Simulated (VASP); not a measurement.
Write the native input for VASP 6.6.1 that does the following.

```yaml
Task: single point
Functional: PBE
Dispersion: D3(BJ)
Potentials_or_basis: VASP PAW PBE potentials, release 64 (O)
Cutoff: 520 eV
k_mesh: 1 × 1 × 1
Occupations: fermi-dirac, width 0.02 eV
Spin: collinear spin, ferromagnetic start
Starting_moments: "[1.0, 1.0, 1.0, 1.0, 1.0, 1.0, 1.0, 1.0, 1.0, 1.0, 1.0, 1.0] μB"
Dipole_correction: no
Further_INCAR_settings: ALGO = Normal; EDIFF = 1e-07; NBANDS = 52
```

The structure of O lies in POSCAR:

```
O
1.0
    6.0876040000      0.0000000000      0.0000000000
    0.0000000000      6.0876040000      0.0000000000
    0.0000000000      0.0000000000      6.0876040000
O
12
Direct
    0.3209801426      0.2204315524      0.2721267678
    0.2920032249      0.0870785945      0.1267329478
    0.7424267413      0.3277479941      0.1333858116
    0.6438822236      0.5008045858      0.1165811705
    0.8193535585      0.2850711052      0.6401861882
    0.9790715690      0.1917503175      0.7088503129
    0.5696329788      0.8371273821      0.7189528097
    0.4874824315      0.7464184595      0.5586762871
    0.2296798543      0.7245215030      0.9957119418
    0.0616170171      0.6400547736      0.9152533575
    1.0216991775      0.7544511765      0.4513926990
    0.9960897588      0.9394664962      0.3773077224
```

One way to write it, as run:

INCAR

```
PREC     = Accurate       # precision mode
ENCUT    = 520            # plane-wave cutoff, eV
EDIFF    = 1E-7           # SCF threshold, eV
ISMEAR   = -1             # smearing method
SIGMA    = 0.02           # smearing width, eV
LREAL    = False          # projectors in reciprocal space
LASPH    = True           # aspherical terms in the spheres
NELM     = 150            # most SCF steps
ALGO     = Normal         # electronic algorithm
ISIF     = 2              # what is computed and relaxed
LWAVE    = False          # write WAVECAR
LCHARG   = True           # write CHGCAR
ISPIN    = 2              # spin polarisation
MAGMOM   = 1 1 1 1 1 1 1 1 1 1 1 1 # initial moments
LORBIT   = 11             # projections on sites
GGA      = PE             # functional
IVDW     = 12             # dispersion correction
LELF     = True           # ELF
LVHAR    = True         
NBANDS   = 52             # bands
```

KPOINTS

```
regular mesh
0
Gamma
  1 1 1
```

Potentials or basis: VASP PAW PBE potentials, release 64 (O).

The run is started by

```bash
$ cat potpaw_PBE.64/O/POTCAR > POTCAR
$ mpirun -np 1 vasp_gam > vasp.out
```

Results of the run:

```yaml
Pressure: 2.9 GPa
Largest_force: 2.533 eV/Å
Net_moment: 12.00 μB per cell
Site_moments: O +0.81, +0.80, +0.82 (each value once) μB
Valence_electrons_inside_the_program's_atomic_spheres: O 4.92, 4.94, 4.90, 4.88, 4.91 (each value once)
Dispersion_energy_per_atom: -0.041 eV
```

Caveat: the k points lie up to 1.03 Å⁻¹ apart, too coarse for converged energies, forces and pressures; the standard files for N, O and F lose accuracy on very short bonds; the atoms stand as in a frame of molecular dynamics.

Run time: 32 s on 1 thread of Intel(R) Xeon(R) Platinum 8488C (Sapphire Rapids), with other jobs on the host, peak memory 0.38 GiB.
